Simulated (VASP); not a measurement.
Crystal: TlBr.

```
Tl Br
1.0
     3.98000    0.00000    0.00000
     0.00000    3.98000    0.00000
     0.00000    0.00000    3.98000
Tl Br
1 1
Cartesian
  0.0000 0.0000 0.0000
  1.9900 1.9900 1.9900
```

Program: VASP 6.6.1. Alike in all runs: potentials or basis VASP PAW PBE potentials, release 64 (Tl_d, Br); no spin polarisation; cell as given.

Problem. Order these runs on this cell by their band gap on the k mesh, lowest first.
A. level r2SCAN; k mesh 9 × 9 × 9; cutoff (eV) 480; smearing gaussian 0.03 eV; tolerance level tight; purpose bands; route KPOINTS_OPT
B. level PBE; k mesh 3 × 3 × 3; cutoff (eV) 500; smearing fermi-dirac 0.02 eV; dipole correction no
C. level PBE; k mesh 7 × 7 × 7; cutoff (eV) 500; smearing gaussian 0.029 eV; dipole correction no

Solution. C (2.30 eV), A (2.56 eV), B (3.64 eV).

Caveats: some runs use coarse meshes; spin-orbit coupling is left out, which moves the levels of the heavy elements; an odd mesh through Γ misses points on the zone boundary, where band edges can lie (at least some runs); the mesh misses the band edges, which the band path finds closer together (at least some runs).

Wall times with 2 atoms in the input: PBE single point (2 runs), 11 to 36 s each on one MPI rank of Intel Xeon 8259CL; r2SCAN band structure, 4.3 min on one MPI rank of Intel Xeon 6975P-C (Granite Rapids). Launch command: `mpirun -np 1 vasp_std > vasp.out`. Each time covers all that its run computed. The hosts were shared, so the times are rough.
